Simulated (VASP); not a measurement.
Input of a VASP 6.6.1 run:

INCAR

```
  PREC = Accurate
  ENCUT = 500
  EDIFF = 1E-7
  ISMEAR = 0
  SIGMA = 0.2
  LREAL = False
  LASPH = True
  NELM = 120
  ALGO = Normal
  ISIF = 3
  LWAVE = False
  LCHARG = False
  GGA = PE
  IBRION = 2
  NSW = 36
  EDIFFG = -0.08
  GGA_COMPAT = False
  NELMIN = 4
```

File KPOINTS:

```
Automatic mesh
0
Gamma
  5 5 3
```

Contents of POSCAR:

```
B3P2
1.0
    3.3925207600      0.0000000000      0.0000000000
    0.0000000000      3.3925207600      0.0000000000
    0.0000000000      0.0000000000      4.9967720400
B P
3 2
Direct
    0.5000000000      0.0000000000      0.9934612500
    0.0000000000      0.5000000000      0.9934612500
    0.0000000000      0.0000000000      0.2721384500
    0.0000000000      0.0000000000      0.7211286400
    0.5000000000      0.5000000000      0.2898103300
```

Potentials or basis: VASP PAW PBE potentials, release 64 (B, P).

The run is started by

```sh
$ cat potpaw_PBE.64/B/POTCAR potpaw_PBE.64/P/POTCAR > POTCAR
$ mpirun -np 1 vasp_std > vasp.out
```

**Question.** Estimate the relaxed cell.

**Answer.** a = 3.504 Å, b = 3.504 Å, c = 4.447 Å, α = 90.00°, β = 90.00°, γ = 90.00°.

**Question.** Estimate the band gap on the k mesh.

**Answer.** Zero (an odd number of electrons rules out a gap without spin polarisation).

**Question.** Estimate the space group after relaxing (to 0.1 Å).

**Answer.** P4mm (No. 99).

**Question.** What does it give for the relaxed volume?

**Answer.** 10.92 Å³/atom.

Step by step:
```tsv
step	energy change (eV)	largest force (eV/Å)	pressure (GPa)	volume (Å³)
1	0.0000	1.8424	-12.54	57.51
2	-0.5482	1.3311	7.74	50.27
3	-0.5617	1.2009	4.44	51.10
4	-0.7802	0.4585	6.93	50.86
5	-0.7819	0.3252	7.36	50.82
6	-0.8279	0.6538	-2.35	54.30
7	-0.8393	0.3875	0.40	53.18
8	-0.8501	0.3063	-0.06	53.64
9	-0.8554	0.3340	-0.48	54.29
10	-0.8632	0.1871	0.11	54.44
11	-0.8665	0.0800	0.75	54.59
```

Caveat: the k points lie up to 0.47 Å⁻¹ apart in the final cell, too coarse for converged energies and pressures of a metal; an odd number of electrons without spin polarisation forces a metal; a magnetic or distorted state may lie lower; the relaxation stopped at a loose force limit of 0.08 eV/Å, so its end isn't a converged minimum.

Run time: the PBE cell relaxation behind this (5 atoms in its input) took 96 s on one MPI rank of Intel Xeon 8481C. The host was shared with other jobs, which can slow a run.
